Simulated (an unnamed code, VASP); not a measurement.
## Two plane-wave programs on TlSe2

The input INCAR:

```
SYSTEM = TlSe2
PREC = Accurate
ENCUT = 600
EDIFF = 1E-6
ISMEAR = 0
SIGMA = 0.1
LREAL = .FALSE.
LASPH = .TRUE.
NELM = 60
ALGO = Normal
ISIF = 3
LWAVE = .FALSE.
LCHARG = .FALSE.
GGA = PE
IBRION = 2
NSW = 100
EDIFFG = -0.01
```

File KPOINTS:

```
regular mesh
0
G
  12 12 12
  0 0 0
```

The input POSCAR:

```
TlSe2
1.0
    2.0219648741      1.1673819644      5.5673440324
   -2.0219648741      1.1673819644      5.5673440324
    0.0000000000     -2.3347639287      5.5673440324
Tl Se
1 2
Direct
    0.9984453478      0.9984453478      0.9984453478
    0.2273708520      0.2273708520      0.2273708520
    0.4408838001      0.4408838001      0.4408838001
```

Input for the unnamed code:

```yaml
crystal:
  lattice:
    - [2.0219648741, 1.1673819644, 5.5673440324]
    - [-2.0219648741, 1.1673819644, 5.5673440324]
    - [0.0, -2.3347639287, 5.5673440324]
  atoms:
    - { symbol: Tl, position: [0.9984453478, 0.9984453478, 0.9984453478] }
    - { symbol: Se, position: [0.227370852, 0.227370852, 0.227370852] }
    - { symbol: Se, position: [0.4408838001, 0.4408838001, 0.4408838001] }
basis:
  ecutwfc: 420
kpoints:
  mp_grid: { grid: [12, 12, 12] }
hamiltonian:
  xc: pbe
scf:
  occupations: { method: gaussian, width: 0.1 }
output:
  forces: true
  stress: true
  eigenvalues: true
relax:
  adjacent_minimum: "off"
  f_tol: 0.01
  max_steps: 80
  cell: { stress_tol: 0.05 }
```

Alike in both runs: task relaxation of cell and atoms; functional PBE; k mesh 12 × 12 × 12; occupations gaussian, width 0.1 eV; no spin polarisation.

|  | VASP | unnamed code |
| --- | --- | --- |
| version | VASP 6.6.1 | unnamed code |
| potentials or method | VASP PAW PBE potentials, release 64 (Tl_d, Se) | scalar-relativistic, plane waves, PAW |
| plane-wave cutoff (eV) | 600 | 420 |
| valence electrons in the cell | 25 | 45 |

```tsv
	VASP	unnamed code	unnamed code less VASP
gap on the k mesh at the Fermi level, each at its own relaxed structure (eV)	none	none	-
relaxed volume (Å³/atom)	26.31	26.25	-0.054
relaxed length of the cell vector where the two differ most in proportion (Å)	6.024	6.024	0.0000
```

A gap of «none» marks a metal or a gap that the smearing closes. VASP's potentials hold 25 valence electrons a cell and the unnamed code's 45, so a difference there can come from the potentials and not from the codes.

Spin-orbit coupling is off throughout.

Run times:

|  | unnamed code | VASP |
| --- | --- | --- |
| wall time | 79 s | not given |
| run on | 1 thread | 1 core |
| processor | Intel Xeon Platinum 8488C (Sapphire Rapids) | Intel Xeon 8259CL |
| launch command | `dft run input.yaml --threads 1 --pin off --max-ram 2560MiB --backend cpu --events-out ev --progress --plain --runs-dir out` | `mpirun -np 1 vasp_std > vasp.out` |

Each run was timed once on a shared host, so it is rough. The unnamed code's time covers its whole relaxation, of 3 steps. The unnamed code was a development build.
